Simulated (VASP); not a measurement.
# GeAu2 (Fd-3m) in VASP: a series of runs, part 2 of 2

VASP 6.6.1. The steps go on from the part before.

## (3) Single point, PBE

This run uses another cell than the first one, of 20.15 Å³/atom.

Input file INCAR:

```
PREC = Accurate ; ENCUT = 520
EDIFF = 1E-6 ; ISMEAR = 0
SIGMA = 0.01 ; LREAL = False
LASPH = True ; NELM = 60
ALGO = Normal ; ISIF = 2
LWAVE = False ; LCHARG = False
GGA = PE ; NBANDS = 45
```

Input file KPOINTS:

```
regular mesh
0
Gamma
  8 8 8
```

Input file POSCAR:

```
GeAu2
1.0
    0.0000000000      3.9245936899      3.9245936899
    3.9245936899      0.0000000000      3.9245936899
    3.9245936899      3.9245936899      0.0000000000
Ge Au
2 4
Direct
    0.5000000000      0.5000000000      0.5000000000
    0.7500000000      0.7500000000      0.7500000000
    0.1250000000      0.1250000000      0.1250000000
    0.6250000000      0.1250000000      0.1250000000
    0.1250000000      0.1250000000      0.6250000000
    0.1250000000      0.6250000000      0.1250000000
```

Potentials or basis: VASP PAW PBE potentials, release 64 (Ge_d, Au).

Started as:

```console
$ cat potpaw_PBE.64/Ge_d/POTCAR potpaw_PBE.64/Au/POTCAR > POTCAR
$ mpirun -np 1 vasp_std > vasp.out
```

OUTCAR:

```text
PREC = Accurate
   ENCUT = 520
   EDIFF = 1E-6
   ISMEAR = 0
   LREAL = False
   LASPH = True
   NELM = 60
   ISIF = 2
   GGA = PE

 ion  position               nearest neighbor table
   1  0.500  0.500  0.500-   3 3.25   5 3.25   6 3.25   3 3.25   4 3.25   5 3.25   3 3.25   4 3.25
                             6 3.25   4 3.25   5 3.25   6 3.25
   2  0.750  0.750  0.750-   4 3.25   5 3.25   6 3.25   3 3.25   4 3.25   6 3.25   3 3.25   4 3.25
                             5 3.25   3 3.25   5 3.25   6 3.25
   3  0.125  0.125  0.125-   4 2.78   5 2.78   6 2.78   5 2.78   6 2.78   4 2.78   1 3.25   2 3.25
                             1 3.25   2 3.25   1 3.25   2 3.25
   4  0.625  0.125  0.125-   3 2.78   5 2.78   6 2.78   3 2.78   5 2.78   6 2.78   2 3.25   1 3.25
                             1 3.25   2 3.25   2 3.25   1 3.25
   5  0.125  0.125  0.625-   3 2.78   3 2.78   4 2.78   6 2.78   6 2.78   4 2.78   1 3.25   2 3.25
                             1 3.25   2 3.25   1 3.25   2 3.25
   6  0.125  0.625  0.125-   3 2.78   5 2.78   3 2.78   4 2.78   5 2.78   4 2.78   2 3.25   1 3.25
                             2 3.25   2 3.25   1 3.25   1 3.25

  LATTYP: Found a face centered cubic cell.
 ALAT       =     7.8491873798

  Lattice vectors:

 A1 = (   0.0000000000,   3.9245936899,   3.9245936899)
 A2 = (   3.9245936899,   0.0000000000,   3.9245936899)
 A3 = (   3.9245936899,   3.9245936899,   0.0000000000)

Analysis of symmetry for initial positions (statically):
=====================================================================
 Subroutine PRICEL returns:
 Original cell was already a primitive cell.

 Routine SETGRP: Setting up the symmetry group for a
 face centered cubic supercell.

 Subroutine GETGRP returns: Found 48 space group operations
 (whereof 24 operations were pure point group operations)
 out of a pool of 48 trial point group operations.

The static configuration has the point symmetry T_d .
 The point group associated with its full space group is O_h .

Analysis of symmetry for dynamics (positions and initial velocities):
=====================================================================
 Subroutine PRICEL returns:
[... 144 lines left out ...]
   LHFCALC =     F    Hartree Fock is set to
   AEXX    =    0.0000 exact exchange contribution
   IVDW    =     0    specifies the selected vdW correction
   LEPSILON=     F    determine dielectric tensor
   LRPA    =     F    only Hartree local field effects (RPA)
 non-spin polarized calculation
 Gauss-broadening in eV      SIGMA  =   0.01
  energy-cutoff  :      520.00
  volume of cell :      120.90
 maximum number of plane-waves:      3287
 NGX is ok and might be reduce to    42

 number of electron      72.0000025 magnetization

 Free energy of the ion-electron system (eV)
  ---------------------------------------------------
  ext. energy  EPLUGINS =         0.00000000
  ---------------------------------------------------
  free energy    TOTEN  =       -20.67695182 eV

  energy without entropy =      -20.67695182  energy(sigma->0) =      -20.67695182

 E-fermi :   6.7753     XC(G=0): -11.4360

 val. band max:        6.7304686949   @ k =  -0.2500   0.3750   0.1250
 cond. band min:       6.8348862660   @ k =  -0.2500   0.2500   0.0000
 fundamental gap:      0.1044175711
 Fermi energy:         6.7753490035

 k-point     1 :       0.0000    0.0000    0.0000
  band No.  band energies     occupation
      1     -18.0370      2.00000
      2     -18.0370      2.00000
      3     -18.0370      2.00000
      4     -18.0340      2.00000
      5     -18.0340      2.00000
      6     -18.0238      2.00000
[... 1141 lines left out ...]
     44      13.3974      0.00000
     45      13.5528      0.00000

 [... further k-points ...]

------------------------ aborting loop because EDIFF is reached ----------------------------------------

  FORCE on cell =-STRESS in cart. coord.  units (eV):
  Direction    XX          YY          ZZ          XY          YZ          ZX
  --------------------------------------------------------------------------------------
  -------------------------------------------------------------------------------------
  Total       -0.1259172     -0.1259172     -0.1259172     -0.0000000      0.0000000     -0.0000000
  in kB       -1.6687123     -1.6687123     -1.6687123     -0.0000000      0.0000000     -0.0000000
  external PRESSURE =      -1.6687123 kB  Pullay stress =       0.0000000 kB

 VOLUME and BASIS-vectors are now :
 -----------------------------------------------------------------------------
  energy-cutoff  :      520.00
  volume of cell :      120.90
      direct lattice vectors                 reciprocal lattice vectors
     0.000000000  3.924593690  3.924593690    -0.127401723  0.127401723  0.127401723
     3.924593690  0.000000000  3.924593690     0.127401723 -0.127401723  0.127401723
     3.924593690  3.924593690  0.000000000     0.127401723  0.127401723 -0.127401723

 POSITION                                       TOTAL-FORCE (eV/Angst)
 -----------------------------------------------------------------------------------
      3.92459      3.92459      3.92459        -0.000000      0.000000     -0.000000
      5.88689      5.88689      5.88689         0.000000     -0.000000      0.000000
      0.98115      0.98115      0.98115        -0.000000      0.000000     -0.000000
      0.98115      2.94345      2.94345        -0.000000     -0.000000     -0.000000
      2.94345      2.94345      0.98115        -0.000000     -0.000000      0.000000
      2.94345      0.98115      2.94345        -0.000000      0.000000      0.000000
 -----------------------------------------------------------------------------------
    total drift:                               -0.000000     -0.000000      0.000000

  FREE ENERGIE OF THE ION-ELECTRON SYSTEM (eV)
  ---------------------------------------------------
  free  energy   TOTEN  =       -20.6769518222 eV

  energy  without entropy=      -20.6769518222  energy(sigma->0) =      -20.67695182
```

stdout:

```text
POSCAR found type information on POSCAR GeAu
 POSCAR found :  2 types and       6 ions
 scaLAPACK will be used
 LDA part: xc-table for (Slater+PW92), standard interpolation
 POSCAR, INCAR and KPOINTS ok, starting setup
 FFT: planning ... GRIDC
 FFT: planning ... GRID_SOFT
 FFT: planning ... GRID
 WAVECAR not read
 entering main loop
```

Run time: 89 s. Hardware: 1 thread of AMD EPYC 9R45 (Zen 5), shared host; peak memory 0.28 GiB.

Results:

* Free energy: -20.6770 eV
* Pressure: -0.2 GPa
* Band gap on the k mesh: 0.10 eV (least direct gap 0.21 eV)

Levels at points of the mesh, in eV from the valence-band top:
```tsv
k point	band 32	band 33	band 34	band 35	band 36	band 37	band 38	band 39	band 40	band 41
(0.00, 0.00, 0.00)	-1.07	-1.07	-0.89	-0.89	-0.89	0.76	1.10	1.10	1.10	2.98
(0.50, 0.00, 0.00)	-2.61	-1.72	-1.07	-0.83	-0.83	1.39	1.49	1.49	3.14	4.29
(0.50, 0.50, 0.00)	-2.74	-2.63	-2.63	-0.61	-0.61	2.31	2.31	3.68	3.68	4.22
```

Caveat: spin-orbit coupling is left out, which moves the levels of the heavy elements. A k mesh can miss the band edges.

## (4) Relaxation of cell and atoms, PBE

This run uses another cell than the first one, of 20.11 Å³/atom.

Input file INCAR:

```
  ALGO = Normal
  EDIFF = 1E-7
  EDIFFG = -0.01
  ENCUT = 600
  GGA = PE
  IBRION = 2
  ISIF = 3
  ISMEAR = 0
  LASPH = True
  LCHARG = False
  LREAL = False
  LWAVE = False
  NELM = 80
  NSW = 100
  PREC = Accurate
  SIGMA = 0.01
```

Input file KPOINTS:

```
k-points
0
Gamma
  8 8 8
```

POSCAR: that of step 3 with these lines changed.

```diff
@@ -2,5 +2,5 @@
 1.0
-    0.0000000000      3.9245936899      3.9245936899
-    3.9245936899      0.0000000000      3.9245936899
-    3.9245936899      3.9245936899      0.0000000000
+    0.0000000000      3.9221594336      3.9221594336
+    3.9221594336      0.0000000000      3.9221594336
+    3.9221594336      3.9221594336      0.0000000000
 Ge Au
```

Started as:

```console
$ cat potpaw_PBE.64/Ge_d/POTCAR potpaw_PBE.64/Au/POTCAR > POTCAR
$ mpirun -np 1 vasp_std > vasp.out
```

Run time: 3 min. Hardware: 1 thread of AMD EPYC 9R45 (Zen 5), shared host; peak memory 0.39 GiB.

It converged, with:

```
Free energy                           : -20.6770 eV
Relaxed volume                        : 20.14 Å³/atom
Relaxed cell                          : a = 5.549 Å, b = 5.549 Å, c = 5.549 Å, α = 60.00°, β = 60.00°, γ = 60.00°
Space group after relaxing (to 0.1 Å) : Fd-3m (No. 227)
Energy gained by relaxing             : 0.0 meV/atom
Ionic steps                           : 2
Pressure after relaxing               : -0.1 GPa
Band gap on the k mesh                : 0.10 eV (least direct gap 0.21 eV)
```

Final structure:
```xyz
6
Lattice="0.0000 3.9241 3.9241 3.9241 0.0000 3.9241 3.9241 3.9241 0.0000" Properties=species:S:1:pos:R:3 pbc="T T T"
Ge    3.9241    3.9241    3.9241
Ge    5.8861    5.8861    5.8861
Au    0.9810    0.9810    0.9810
Au    0.9810    2.9430    2.9430
Au    2.9430    2.9430    0.9810
Au    2.9430    0.9810    2.9430
```

Levels at points of the mesh, in eV from the valence-band top:
| k point | band 34 | band 35 | band 36 | band 37 | band 38 | band 39 |
| --- | --- | --- | --- | --- | --- | --- |
| (0.00, 0.00, 0.00) | -0.89 | -0.89 | -0.89 | 0.76 | 1.10 | 1.10 |
| (0.50, 0.00, 0.00) | -1.07 | -0.83 | -0.83 | 1.39 | 1.49 | 1.49 |
| (0.50, 0.50, 0.00) | -2.63 | -0.61 | -0.61 | 2.31 | 2.31 | 3.68 |

Caveat: spin-orbit coupling is left out, which moves the levels of the heavy elements.

## (5) Overview

| task | cell | k mesh | cutoff (eV) | smearing | gap on the mesh (eV) | pressure (GPa) | relaxed volume (Å³/atom) |
| --- | --- | --- | --- | --- | --- | --- | --- |
| relaxation of cell and atoms | relaxed from a = 5.380 Å, angles 60.0°, 6 atoms | 4 × 4 × 4 | 600 | gaussian 0.1 eV | 0.29 | -0.2 | 20.11 |
| single point | a = 5.550 Å, angles 60.0°, 6 atoms | 8 × 8 × 8 | 520 | gaussian 0.01 eV | 0.10 | -0.2 | - |
| relaxation of cell and atoms | relaxed from a = 5.547 Å, angles 60.0°, 6 atoms | 8 × 8 × 8 | 600 | gaussian 0.01 eV | 0.10 | -0.1 | 20.14 |

Alike in all rows: level PBE; potentials or basis VASP PAW PBE potentials, release 64 (Ge_d, Au); no spin polarisation.

Caveats: spin-orbit coupling is left out, which moves the levels of the heavy elements.

Total energies depend on the potentials used, so only differences within one code and one set of settings carry meaning.
